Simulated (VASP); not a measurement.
Here is a VASP 6.6.1 calculation.

File INCAR:

```
PREC = Accurate
ENCUT = 520
EDIFF = 1E-6
ISMEAR = 0
SIGMA = 0.1
LREAL = False
LASPH = True
NELM = 150
ALGO = Normal
ISIF = 2
LWAVE = False
LCHARG = False
ISPIN = 2
MAGMOM = 1 0
LORBIT = 11
LMAXMIX = 4
GGA = PE
NBANDS = 20
```

Contents of KPOINTS:

```
regular mesh
0
Gamma
  6 6 6
```

Contents of POSCAR:

```
ZrF
1.0
    3.1194490214      0.0000000000      0.0000000000
    0.0000000000      3.1194490214      0.0000000000
    0.0000000000      0.0000000000      3.1194490214
Zr F
1 1
Direct
    0.5000000000      0.5000000000      0.5000000000
    0.0000000000      0.0000000000      0.0000000000
```

Potentials or basis: VASP PAW PBE potentials, release 64 (Zr_sv, F).

Command:

```bash
$ cat potpaw_PBE.64/Zr_sv/POTCAR potpaw_PBE.64/F/POTCAR > POTCAR
$ mpirun -np 1 vasp_std > vasp.out
```

(1) Predict the pressure.

(2) What does it give for the net moment?

## Answers

(1) -0.5 GPa.

(2) 0.00 μB per cell.

Time and hardware: the PBE single point behind this (2 atoms in its input) took 14 s of wall time on one MPI rank of Intel Xeon 8481C. The host was shared, so the time is rough.
